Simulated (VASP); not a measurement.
# FeO (R-3m) in VASP: notebook, part 2 of 2

VASP 6.6.1. Earlier steps stand in the parts before.

### 5 Single point, PBEsol, collinear spin, ferromagnetic start

This run uses another cell than the first one, of 10.07 Å³/atom.

INCAR reads:

```
SYSTEM = FeO
ALGO = Normal ; EDIFF = 1E-6
ENCUT = 600 ; GGA = PS
GGA_COMPAT = .FALSE. ; ISIF = 2
ISMEAR = -1 ; ISPIN = 2
LASPH = .TRUE. ; LCHARG = .FALSE.
LMAXMIX = 4 ; LORBIT = 11
LREAL = .FALSE. ; LWAVE = .FALSE.
MAGMOM = 3.5 0 ; NBANDS = 18
NELM = 200 ; PREC = Accurate
SIGMA = 0.1
```

KPOINTS reads:

```
k-points
0
G
  14 14 14
  0 0 0
```

POSCAR reads:

```
FeO
1.0
    1.5188200000      0.8768900000      2.5195800000
   -1.5188200000      0.8768900000      2.5195800000
    0.0000000000     -1.7537800000      2.5195800000
Fe O
1 1
Direct
    0.0000000000      0.0000000000      0.0000000000
    0.5000000000      0.5000000000      0.5000000000
```

Potentials or basis: VASP PAW PBE potentials, release 64 (Fe, O).

Command:

```
cat potpaw_PBE.64/Fe/POTCAR potpaw_PBE.64/O/POTCAR > POTCAR
mpirun -np 1 vasp_std > vasp.out
```

OUTCAR:

```text
SYSTEM = FeO
   EDIFF = 1E-6
   ENCUT = 600
   GGA = PS
   ISIF = 2
   ISMEAR = -1
   ISPIN = 2
   LASPH = .TRUE.
   LORBIT = 11
   LREAL = .FALSE.
   NELM = 200
   PREC = Accurate

 ion  position               nearest neighbor table
   1  0.000  0.000  0.000-   2 2.16   2 2.16   2 2.16   2 2.16   2 2.16   2 2.16
   2  0.500  0.500  0.500-   1 2.16   1 2.16   1 2.16   1 2.16   1 2.16   1 2.16

  LATTYP: Found a trigonal (rhomboedric) cell.
 ALAT       =     3.0698588959
 COS(alpha) =     0.5104401618

  Lattice vectors:

 A1 = (   1.5188200000,   0.8768900000,   2.5195800000)
 A2 = (  -1.5188200000,   0.8768900000,   2.5195800000)
 A3 = (   0.0000000000,  -1.7537800000,   2.5195800000)

Analysis of symmetry for initial positions (statically):
=====================================================================
 Subroutine PRICEL returns:
 Original cell was already a primitive cell.

 Routine SETGRP: Setting up the symmetry group for a
 trigonal (rhombohedral) supercell.

 Subroutine GETGRP returns: Found 12 space group operations
 (whereof 12 operations were pure point group operations)
 out of a pool of 12 trial point group operations.

The static configuration has the point symmetry D_3d.

Analysis of symmetry for dynamics (positions and initial velocities):
=====================================================================
 Subroutine PRICEL returns:
 Original cell was already a primitive cell.

 Routine SETGRP: Setting up the symmetry group for a
 trigonal (rhombohedral) supercell.

 Subroutine GETGRP returns: Found 12 space group operations
 (whereof 12 operations were pure point group operations)
 out of a pool of 12 trial point group operations.

The dynamic configuration has the point symmetry D_3d.

Analysis of structural, dynamic, and magnetic symmetry:
=====================================================================
 Subroutine PRICEL returns:
 Original cell was already a primitive cell.

 Routine SETGRP: Setting up the symmetry group for a
 trigonal (rhombohedral) supercell.

 Subroutine GETGRP returns: Found 12 space group operations
[... 147 lines left out ...]
  free energy    TOTEN  =       -15.85705614 eV

  energy without entropy =      -15.80928420  energy(sigma->0) =      -15.83317017

 E-fermi :   5.9947     XC(G=0): -12.3813

 val. band max:        5.9874925763   @ k =  -0.3571   0.2857   0.0714
 cond. band min:       5.9950730252   @ k =  -0.2857   0.5000   0.2857
 fundamental gap:      0.0075804489
 Fermi energy:         5.9947158855

 spin component 1

 k-point     1 :       0.0000    0.0000    0.0000
  band No.  band energies     occupation
      1     -14.6398      1.00000
      2       2.1033      1.00000
      3       2.1226      1.00000
      4       2.1675      1.00000
      5       2.1675      1.00000
      6       2.2241      1.00000
[... 493 lines left out ...]
     17      32.4280      0.00000
     18      33.1701      0.00000

 [... further k-points ...]

 spin component 2

 k-point     1 :       0.0000    0.0000    0.0000
  band No.  band energies     occupation
      1     -14.0834      1.00000
      2       2.7104      1.00000
      3       2.8145      1.00000
      4       2.8145      1.00000
      5       5.2204      0.99957
      6       5.3090      0.99895
[... 493 lines left out ...]
     17      33.3340      0.00000
     18      34.1914      0.00000

 [... further k-points ...]

------------------------ aborting loop because EDIFF is reached ----------------------------------------

  FORCE on cell =-STRESS in cart. coord.  units (eV):
  Direction    XX          YY          ZZ          XY          YZ          ZX
  --------------------------------------------------------------------------------------
  -------------------------------------------------------------------------------------
  Total       -1.1151149     -1.1151120     -1.2524606      0.0000000     -0.0000000     -0.0000000
  in kB      -88.7359029    -88.7356730    -99.6652623      0.0000000     -0.0000000     -0.0000000
  external PRESSURE =     -92.3789460 kB  Pullay stress =       0.0000000 kB

 VOLUME and BASIS-vectors are now :
 -----------------------------------------------------------------------------
  energy-cutoff  :      600.00
  volume of cell :       20.13
      direct lattice vectors                 reciprocal lattice vectors
     1.518820000  0.876890000  2.519580000     0.329202934  0.190065649  0.132297182
    -1.518820000  0.876890000  2.519580000    -0.329202934  0.190065649  0.132297182
     0.000000000 -1.753780000  2.519580000     0.000000000 -0.380131297  0.132297182

 POSITION                                       TOTAL-FORCE (eV/Angst)
 -----------------------------------------------------------------------------------
      0.00000      0.00000      0.00000         0.000000      0.000000      0.000000
      0.00000      0.00000      3.77937        -0.000000      0.000000     -0.000000
 -----------------------------------------------------------------------------------
    total drift:                                0.000000     -0.000000      0.000000

  FREE ENERGIE OF THE ION-ELECTRON SYSTEM (eV)
  ---------------------------------------------------
  free  energy   TOTEN  =       -15.8570561441 eV

  energy  without entropy=      -15.8092841953  energy(sigma->0) =      -15.83317017

 total charge

# of ion       s       p       d       tot
------------------------------------------
    1        0.291   0.360   6.083   6.734
    2        1.548   3.413   0.000   4.960
--------------------------------------------------
tot          1.838   3.773   6.083  11.695

 magnetization (x)

# of ion       s       p       d       tot
------------------------------------------
    1        0.026   0.021   3.561   3.608
    2        0.030   0.271   0.000   0.301
--------------------------------------------------
tot          0.056   0.292   3.561   3.909
```

stdout:

```text
POSCAR found type information on POSCAR FeO
 POSCAR found :  2 types and       2 ions
 scaLAPACK will be used
 -----------------------------------------------------------------------------
|                                                                             |
|                                                                             |
|     You enforced a specific xc type in the INCAR file but a different       |
|     I HOPE YOU KNOW WHAT YOU ARE DOING!                                     |
|                                                                             |
 -----------------------------------------------------------------------------

 LDA part: xc-table for (Slater+PW92), standard interpolation
 POSCAR, INCAR and KPOINTS ok, starting setup
 FFT: planning ... GRIDC
 FFT: planning ... GRID_SOFT
 FFT: planning ... GRID
 WAVECAR not read
 entering main loop
```

Wall time 4 min (1 thread of Oxide Virtual Turin-like, shared host); peak memory 0.29 GiB.

What came out:

```
Free energy                                           : -15.8571 eV
Pressure                                              : -9.2 GPa
Band gap on the k mesh                                : zero (filled and empty bands overlap)
Net moment                                            : 4.00 μB per cell
Site moments                                          : Fe +3.61; O +0.30 μB
Valence electrons inside the program's atomic spheres : Fe 6.73; O 4.96
```

Caveat: the cell stands under tension; the PAW data sets were made with another functional, which shifts forces and pressure a little; a cell with one magnetic atom can't hold antiferromagnetic order, which such compounds often take; semilocal functionals often make such compounds metallic where correlation or magnetic order opens a gap, which also shifts bond lengths. With open d or f shells a metallic result of PBEsol can be an artefact of self-interaction; +U or a hybrid may open a gap.

### 6 Summary

```csv
cell,gap on the mesh (eV),pressure (GPa),moment (μB)
"a = 3.008 Å, angles 60.7°, 2 atoms",none,-3.8,3.99
"a = 3.029 Å, angles 60.2°, 2 atoms",none,-5.7,3.99
"a = 3.049 Å, angles 59.7°, 2 atoms",none,-7.5,4.00
"a = 3.070 Å, angles 59.3°, 2 atoms",none,-9.2,4.00
```

Alike in all rows: task single point; level PBEsol; potentials or basis VASP PAW PBE potentials, release 64 (Fe, O); spin collinear, ferromagnetic start; k mesh 14 × 14 × 14; cutoff (eV) 600; smearing fermi-dirac 0.1 eV.

Caveats: the cell stands under tension; the PAW data sets were made with another functional, which shifts forces and pressure a little; a cell with one magnetic atom can't hold antiferromagnetic order, which such compounds often take; semilocal functionals often make such compounds metallic where correlation or magnetic order opens a gap, which also shifts bond lengths.

Total energies depend on the potentials used, so only differences within one code and one set of settings carry meaning.
